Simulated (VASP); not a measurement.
# BeSn2S3 (Cm) in VASP: single point with PBE

Aim: the single point of BeSn2S3 with PBE.

Everything below comes from runs of VASP 6.6.1. Logs are shortened: lines on timing, memory, paths and dates and some standing lists are left out, and cuts for length are marked.

## 1. The cell of the first run

The structure is monoclinic, space group Cm (No. 8). The conventional cell has a = 18.047 Å, b = 3.640 Å, c = 5.269 Å, α = 90.00°, β = 100.91°, γ = 90.00°. Within 2.7 Å of Be (site symmetry m) lie 3 S at 2.03 to 2.05 Å. Within 3.5 Å of Sn (site symmetry m) lie 3 S at 2.62 to 2.63 Å and 2 Be at 3.46 Å. Sn (site symmetry m) has 4 S at 2.60 to 3.48 Å within 3.5 Å. S (site symmetry m) has 2 Be at 2.05 Å and 1 Sn at 2.68 Å within 2.7 Å. Within 2.7 Å of S (site symmetry m) lie 1 Be at 2.03 Å and 2 Sn at 2.62 Å. S (site symmetry m) has 3 Sn at 2.60 to 2.63 Å within 3.4 Å.

## 2. Single point, PBE

File INCAR:

```
ALGO = Normal
EDIFF = 1E-7
ENCUT = 520
GGA = PE
ISIF = 2
ISMEAR = 0
LASPH = T
LCHARG = F
LREAL = F
LWAVE = F
NBANDS = 33
NELM = 100
PREC = Accurate
SIGMA = 0.01
```

File KPOINTS:

```
k-points
0
Gamma
  8 8 6
```

File POSCAR:

```
BeSn2S3
1.0
    9.0231248388     -1.8200743722      0.0752891199
    9.0231248388      1.8200743722      0.0752891199
   -1.0406269739      0.0000000000      5.1655377290
Be Sn S
1 2 3
Direct
    0.9739802816      0.9739802816      0.4636133834
    0.3573523604      0.3573523604      0.7854519410
    0.6654747248      0.6654747248      0.3849399932
    0.5272956279      0.5272956279      0.5020526588
    0.8602022681      0.8602022681      0.4289520234
    0.2097242523      0.2097242523      0.7335717502
```

Potentials or basis: VASP PAW PBE potentials, release 64 (Be, Sn_d, S).

Started as:

```bash
> cat potpaw_PBE.64/Be/POTCAR potpaw_PBE.64/Sn_d/POTCAR potpaw_PBE.64/S/POTCAR > POTCAR
> mpirun -np 1 vasp_std > vasp.out
```

OUTCAR:

```text
EDIFF = 1E-7
   ENCUT = 520
   GGA = PE
   ISIF = 2
   ISMEAR = 0
   LASPH = T
   LREAL = F
   NELM = 100
   PREC = Accurate

 ion  position               nearest neighbor table
   1  0.974  0.974  0.464-   5 2.03   4 2.05   4 2.05
   2  0.357  0.357  0.785-   5 2.62   5 2.62   6 2.63
   3  0.665  0.665  0.385-   6 2.60   6 2.60   4 2.68
   4  0.527  0.527  0.502-   1 2.05   1 2.05   3 2.68
   5  0.860  0.860  0.429-   1 2.03   2 2.62   2 2.62
   6  0.210  0.210  0.734-   3 2.60   3 2.60   2 2.63

  LATTYP: Found a base centered monoclinic cell.
 ALAT       =    18.0468778805
 B/A-ratio  =     0.2017051796
 C/A-ratio  =     0.2919793335
 COS(beta)  =    -0.1893018044

  Lattice vectors:

 A1 = (   9.0231248388,  -1.8200743722,   0.0752891199)
 A2 = (   9.0231248388,   1.8200743722,   0.0752891199)
 A3 = (  -1.0406269739,   0.0000000000,   5.1655377290)

Analysis of symmetry for initial positions (statically):
=====================================================================
 Subroutine PRICEL returns:
 Original cell was already a primitive cell.

 Routine SETGRP: Setting up the symmetry group for a
 base centered monoclinic supercell.

 Subroutine GETGRP returns: Found  2 space group operations
 (whereof  2 operations were pure point group operations)
 out of a pool of  4 trial point group operations.

The static configuration has the point symmetry C_1h.

Analysis of symmetry for dynamics (positions and initial velocities):
=====================================================================
 Subroutine PRICEL returns:
 Original cell was already a primitive cell.

 Routine SETGRP: Setting up the symmetry group for a
 base centered monoclinic supercell.

 Subroutine GETGRP returns: Found  2 space group operations
 (whereof  2 operations were pure point group operations)
 out of a pool of  4 trial point group operations.

The dynamic configuration has the point symmetry C_1h.

 Subroutine INISYM returns: Found  2 space group operations
 (whereof  2 operations are pure point group operations),
 and found     1 'primitive' translations

----------------------------------------------------------------------------------------

                                     Primitive cell

  volume of cell :     169.9500

  direct lattice vectors                    reciprocal lattice vectors
     9.023124839 -1.820074372  0.075289120     0.055320185 -0.274714049  0.011144566
     9.023124839  1.820074372  0.075289120     0.055320185  0.274714049  0.011144566
    -1.040626974  0.000000000  5.165537729    -0.001612614  0.000000000  0.193265817

  length of vectors
     9.205168169  9.205168169  5.269315376     0.280450232  0.280450232  0.193272545

  position of ions in fractional coordinates (direct lattice)
     0.973980282  0.973980282  0.463613383
     0.357352360  0.357352360  0.785451941
     0.665474725  0.665474725  0.384939993
     0.527295628  0.527295628  0.502052659
     0.860202268  0.860202268  0.428952023
     0.209724252  0.209724252  0.733571750

  ion indices of the primitive-cell ions
   primitive index   ion index
                 1           1
                 2           2
                 3           3
                 4           4
                 5           5
                 6           6

----------------------------------------------------------------------------------------

 KPOINTS: k-points

Automatic generation of k-mesh.
 Grid dimensions read from file:
 generate k-points for:    8    8    6

 Generating k-lattice:

  Cartesian coordinates                     Fractional coordinates (reciprocal lattice)
     0.006915023 -0.034339256  0.001393071     0.125000000  0.000000000  0.000000000
     0.006915023  0.034339256  0.001393071     0.000000000  0.125000000  0.000000000
    -0.000268769  0.000000000  0.032210970     0.000000000  0.000000000  0.166666667

  Length of vectors
     0.035056279  0.035056279  0.032212091

  Shift w.r.t. Gamma in fractional coordinates (k-lattice)
     0.000000000  0.000000000  0.000000000

 Subroutine IBZKPT returns following result:
 ===========================================

 Found    114 irreducible k-points:

 Following reciprocal coordinates:
            Coordinates               Weight
  0.000000  0.000000  0.000000      1.000000
  0.125000  0.000000 -0.000000      4.000000
  0.250000  0.000000 -0.000000      4.000000
  0.375000 -0.000000 -0.000000      4.000000
  0.500000  0.000000 -0.000000      2.000000
  0.125000  0.125000 -0.000000      2.000000
[... 16 lines left out ...]
  0.125000  0.000000  0.166667      4.000000
  0.250000  0.000000  0.166667      4.000000
 [... further k-points ...]
   k-points           NKPTS =    114   k-points in BZ     NKDIM =    114   number of bands    NBANDS=     33
   number of dos      NEDOS =    301   number of ions     NIONS =      6
   total plane-waves  NPLWV = 196000
   dimension x,y,z NGX =    70 NGY =   70 NGZ =   40
   dimension x,y,z NGXF=   140 NGYF=  140 NGZF=   80
   ions per type =               1   2   3
   NGX,Y,Z   is equivalent  to a cutoff of  12.64, 12.64, 12.62 a.u.
   NGXF,Y,Z  is equivalent  to a cutoff of  25.28, 25.28, 25.24 a.u.
 SYSTEM =  unknown system
   PREC   = accura    normal or accurate (medium, high low for compatibility)
   ISTART =      0    job   : 0-new  1-cont  2-samecut
   ICHARG =      2    charge: 1-file 2-atom 10-const
   ISPIN  =      1    spin polarized calculation?
   LNONCOLLINEAR =      F non collinear calculations
   LSORBIT =      F    spin-orbit coupling
   LASPH  =      T    aspherical Exc in radial PAW
   ENCUT  =  520.0 eV  38.22 Ry    6.18 a.u.  17.12 17.12  9.80*2*pi/ulx,y,z
   NELM   =    100;   NELMIN=  2; NELMDL= -5     # of ELM steps
   EDIFF  = 0.1E-06   stopping-criterion for ELM
   LREAL  =      F    real-space projection
   EDIFFG = 0.1E-05   stopping-criterion for IOM
   NSW    =      0    number of steps for IOM
   IBRION =     -1    ionic relax: 0-MD 1-quasi-New 2-CG
   NFREE  =      0    steps in history (QN), initial steepest desc. (CG)
   ISIF   =      2    stress and relaxation
   ISYM   =      2    0-nonsym 1-usesym 2-fastsym
   POTIM  = 0.5000    time-step for ionic-motion
   TEBEG  =    0.0;   TEEND  =   0.0 temperature during run
   PSTRESS=    0.0 pullay stress
   NELECT =      48.0000    total number of electrons
   NUPDOWN=      -1.0000    fix difference up-down
   EMIN   =  10.00;   EMAX   =-10.00  energy-range for DOS
   EFERMI =   0.00;   METHOD = LEGACY
   ISMEAR =     0;   SIGMA  =   0.01  broadening in eV -4-tet -1-fermi 0-gaus
   EFERMI_NEDOS =   21; number of points for ismear=-14 and -15
   IALGO  =     38    algorithm
   IMIX   =      4    mixing-type and parameters
     AMIX     =   0.40;   BMIX     =  1.00
     AMIX_MAG =   1.60;   BMIX_MAG =  1.00
  volume/ion in A,a.u.               =      28.32       191.15
  Fermi-wavevector in a.u.,A,eV,Ry     =   1.074109  2.029771 15.697170  1.153709
  Thomas-Fermi vector in A             =   2.209927
   LORBIT       =      0    0 simple, 1 ext, 2 COOP (PROOUT), +10 PAW based schemes
   GGA     = PE    functional components
   LHFCALC =     F    Hartree Fock is set to
   AEXX    =    0.0000 exact exchange contribution
   IVDW    =     0    specifies the selected vdW correction
   LEPSILON=     F    determine dielectric tensor
   LRPA    =     F    only Hartree local field effects (RPA)
 non-spin polarized calculation
 Gauss-broadening in eV      SIGMA  =   0.01
  energy-cutoff  :      520.00
  volume of cell :      169.95
 maximum number of plane-waves:      4599
 NGX is ok and might be reduce to    70

 number of electron      48.0000001 magnetization

 Free energy of the ion-electron system (eV)
  ---------------------------------------------------
  ext. energy  EPLUGINS =         0.00000000
  ---------------------------------------------------
  free energy    TOTEN  =       -26.87411372 eV

  energy without entropy =      -26.87411372  energy(sigma->0) =      -26.87411372

 E-fermi :   2.9593     XC(G=0):  -8.1616

 val. band max:        2.8642079097   @ k =   0.0000   0.0000   0.5000
 cond. band min:       3.9257898367   @ k =   0.5000   0.0000  -0.0000
 fundamental gap:      1.0615819270
 Fermi energy:         2.9592929832

 k-point     1 :       0.0000    0.0000    0.0000
  band No.  band energies     occupation
      1     -18.1724      2.00000
      2     -18.1152      2.00000
      3     -18.1092      2.00000
      4     -18.0660      2.00000
      5     -18.0641      2.00000
      6     -18.0474      2.00000
[... 25 lines left out ...]
     32       8.7441      0.00000
     33       9.0338      0.00000

 k-point     2 :       0.1250    0.0000   -0.0000
  band No.  band energies     occupation
      1     -18.1631      2.00000
      2     -18.1199      2.00000
      3     -18.1007      2.00000
      4     -18.0707      2.00000
      5     -18.0632      2.00000
      6     -18.0509      2.00000
[... 25 lines left out ...]
     32       8.1737      0.00000
     33       8.9270      0.00000

 k-point     3 :       0.2500    0.0000   -0.0000
  band No.  band energies     occupation
      1     -18.1437      2.00000
      2     -18.1292      2.00000
      3     -18.0842      2.00000
      4     -18.0786      2.00000
      5     -18.0652      2.00000
      6     -18.0550      2.00000
[... 25 lines left out ...]
     32       8.5624      0.00000
     33       8.9880      0.00000

 k-point     4 :       0.3750   -0.0000   -0.0000
  band No.  band energies     occupation
      1     -18.1467      2.00000
      2     -18.1187      2.00000
      3     -18.0918      2.00000
      4     -18.0756      2.00000
      5     -18.0607      2.00000
      6     -18.0538      2.00000
[... 673 lines left out ...]
     32       8.5887      0.00000
     33       9.0740      0.00000

 k-point    23 :       0.1250    0.0000    0.1667
  band No.  band energies     occupation
      1     -18.1631      2.00000
      2     -18.1200      2.00000
      3     -18.1006      2.00000
      4     -18.0708      2.00000
      5     -18.0628      2.00000
      6     -18.0508      2.00000
[... 25 lines left out ...]
     32       8.1492      0.00000
     33       9.0155      0.00000

 k-point    24 :       0.2500    0.0000    0.1667
  band No.  band energies     occupation
      1     -18.1438      2.00000
      2     -18.1293      2.00000
      3     -18.0843      2.00000
      4     -18.0786      2.00000
      5     -18.0651      2.00000
      6     -18.0548      2.00000
[... 25 lines left out ...]
     32       8.8075      0.00000
     33       9.1375      0.00000

 [... further k-points ...]
[... 5 lines left out ...]
  --------------------------------------------------------------------------------------
  -------------------------------------------------------------------------------------
  Total       -0.0260917     -0.0651787     -0.0076500      0.0000000      0.0000000      0.0011268
  in kB       -0.2459756     -0.6144621     -0.0721194      0.0000000      0.0000000      0.0106223
  external PRESSURE =      -0.3108524 kB  Pullay stress =       0.0000000 kB

 VOLUME and BASIS-vectors are now :
 -----------------------------------------------------------------------------
  energy-cutoff  :      520.00
  volume of cell :      169.95
      direct lattice vectors                 reciprocal lattice vectors
     9.023124839 -1.820074372  0.075289120     0.055320185 -0.274714049  0.011144566
     9.023124839  1.820074372  0.075289120     0.055320185  0.274714049  0.011144566
    -1.040626974  0.000000000  5.165537729    -0.001612614  0.000000000  0.193265817

 POSITION                                       TOTAL-FORCE (eV/Angst)
 -----------------------------------------------------------------------------------
     17.09424      0.00000      2.54147         0.001107      0.000000      0.000353
      5.63151      0.00000      4.11109         0.007124      0.000000      0.007637
     11.60874      0.00000      2.08863         0.002521      0.000000     -0.010247
      8.99326      0.00000      2.67277        -0.000020      0.000000      0.005965
     15.07705      0.00000      2.34530        -0.006107      0.000000     -0.008125
      3.02136      0.00000      3.82087        -0.004625      0.000000      0.004416
 -----------------------------------------------------------------------------------
    total drift:                               -0.001108      0.000000     -0.001561

  FREE ENERGIE OF THE ION-ELECTRON SYSTEM (eV)
  ---------------------------------------------------
  free  energy   TOTEN  =       -26.8741137171 eV

  energy  without entropy=      -26.8741137171  energy(sigma->0) =      -26.87411372
```

It took 38 min on 1 thread of AMD EPYC (Zen 3), shared host; peak memory 0.77 GiB.

What came out:

| Quantity | Value |
| --- | --- |
| Free energy | -26.8741 eV |
| Pressure | 0.0 GPa |
| Largest force | 0.011 eV/Å |
| Band gap on the k mesh | 1.06 eV (least direct gap 1.79 eV) |

Forces in eV/Å, atoms in the order of the input:
```
Be   0.001  0.000  0.000
Sn   0.007  0.000  0.008
Sn   0.003  0.000 -0.010
S    0.000  0.000  0.006
S   -0.006  0.000 -0.008
S   -0.005  0.000  0.004
```

Levels at points of the mesh, in eV from the valence-band top:
```
           k point  band 21  band 22  band 23  band 24  band 25  band 26  band 27  band 28
(0.00, 0.00, 0.00)    -1.69    -1.45    -1.20    -1.04     2.78     3.09     3.48     3.75
(0.50, 0.00, 0.00)    -1.99    -1.53    -0.87    -0.72     1.06     1.57     2.90     3.22
(0.50, 0.50, 0.00)    -1.53    -1.39    -1.20    -1.08     1.82     2.93     3.65     4.32
(0.00, 0.00, 0.50)    -1.43    -1.01    -0.31     0.00     2.16     2.41     3.13     3.75
(0.50, 0.00, 0.50)    -2.49    -1.86    -1.53    -0.87     2.27     2.76     3.13     3.29
(0.50, 0.50, 0.50)    -1.43    -1.16    -0.41    -0.04     2.00     2.38     3.07     3.91
```

Caveat: spin-orbit coupling is left out, which moves the levels of the heavy elements.
